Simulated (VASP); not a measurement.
Wanted: the native input for a VASP 6.6.1 run.

* Task: single point
* Functional: PBE
* Potentials or basis: VASP PAW PBE potentials, release 64 (Zn, Se)
* Cutoff: 400 eV
* k mesh: 7 × 7 × 7
* Occupations: gaussian, width 0.01 eV
* Spin: no spin polarisation
* Dipole correction: no
* k mesh for the DOS: 11 × 11 × 11
* Occupations for the DOS: tetrahedron
* Further INCAR settings: ALGO = Normal; EDIFF = 1e-06; NBANDS = 16

Crystal: ZnSe.

```xyz
2
Lattice="0.0000 2.8324 2.8324 2.8324 0.0000 2.8324 2.8324 2.8324 0.0000" Properties=species:S:1:pos:R:3 pbc="T T T"
Zn    0.0000    0.0000    0.0000
Se    4.2487    4.2487    4.2487
```

These files were run (other wordings do the same):

POSCAR

```
ZnSe
1.0
    0.0000000000      2.8324430000      2.8324430000
    2.8324430000      0.0000000000      2.8324430000
    2.8324430000      2.8324430000      0.0000000000
Zn Se
1 1
Direct
    0.0000000000      0.0000000000      0.0000000000
    0.7500000000      0.7500000000      0.7500000000
```

INCAR.step1

```
ALGO = Normal
EDIFF = 1E-6
ENCUT = 400
GGA = PE
GGA_COMPAT = F
ISIF = 2
ISMEAR = 0
LASPH = T
LCHARG = T
LORBIT = 11
LREAL = F
LWAVE = F
NBANDS = 16
NEDOS = 2001
NELM = 120
PREC = Accurate
SIGMA = 0.01
```

KPOINTS.step1

```
k-points
0
Gamma
  7 7 7
```

INCAR.step2

```
ALGO = Normal
EDIFF = 1E-6
ENCUT = 400
GGA = PE
GGA_COMPAT = F
ICHARG = 11
ISIF = 2
ISMEAR = -5
LASPH = T
LCHARG = F
LORBIT = 10
LREAL = F
LWAVE = F
NBANDS = 16
NEDOS = 1001
NELM = 120
PREC = Accurate
SIGMA = 0.01
```

KPOINTS.step2

```
k-points
0
Gamma
  11 11 11
```

Potentials or basis: VASP PAW PBE potentials, release 64 (Zn, Se).

Command:

```bash
$ cat potpaw_PBE.64/Zn/POTCAR potpaw_PBE.64/Se/POTCAR > POTCAR
$ cp INCAR.step1 INCAR
$ cp KPOINTS.step1 KPOINTS
$ mpirun -np 1 vasp_std > vasp.out
$ cp INCAR.step2 INCAR
$ cp KPOINTS.step2 KPOINTS
$ mpirun -np 1 vasp_std > vasp.out
```

It gave:

The valence electrons inside the program's atomic spheres are Zn 10.77; Se 3.90.

Run time: 18 s on 1 thread of Intel Xeon 8481C, on a shared host, peak memory 0.16 GiB.
